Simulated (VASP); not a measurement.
Sb3Se, 4 atoms in the cell. The structure is cubic, space group Fm-3m (No. 225). The conventional cell has a = 7.432 Å, b = 7.432 Å, c = 7.432 Å, α = 90.00°, β = 90.00°, γ = 90.00°. Within 4.2 Å of Sb (site symmetry -43m) lie 10 Sb at 3.22 to 3.72 Å and 4 Se at 3.22 Å. Within 4.2 Å of Sb (site symmetry m-3m) lie 8 Sb at 3.22 Å and 6 Se at 3.72 Å. Within 4.2 Å of Se (site symmetry m-3m) lie 14 Sb at 3.22 to 3.72 Å. The cell was generated, and may not be a known phase.

* Program: VASP 6.6.1
* Task: single point
* Functional: PBE
* Potentials or basis: VASP PAW PBE potentials, release 64 (Sb, Se)
* Cutoff: 500 eV
* k mesh: 4 × 4 × 4
* Occupations: gaussian, width 0.1 eV
* Spin: no spin polarisation
* Dipole correction: no
* Further INCAR settings: ALGO = Normal; EDIFF = 1e-06; NBANDS = 18

Potentials or basis: VASP PAW PBE potentials, release 64 (Sb, Se).

Launch:

```sh
$ cat potpaw_PBE.64/Sb/POTCAR potpaw_PBE.64/Se/POTCAR > POTCAR
$ mpirun -np 1 vasp_std > vasp.out
```

Hardware: 1 thread of Intel Xeon 8481C, on a shared host.

Q: Estimate the wall time of this run.

A: Wall time 16 s on 1 thread of Intel Xeon 8481C, on a shared host, peak memory 0.24 GiB. Counts: scf iterations 13, k points 8.
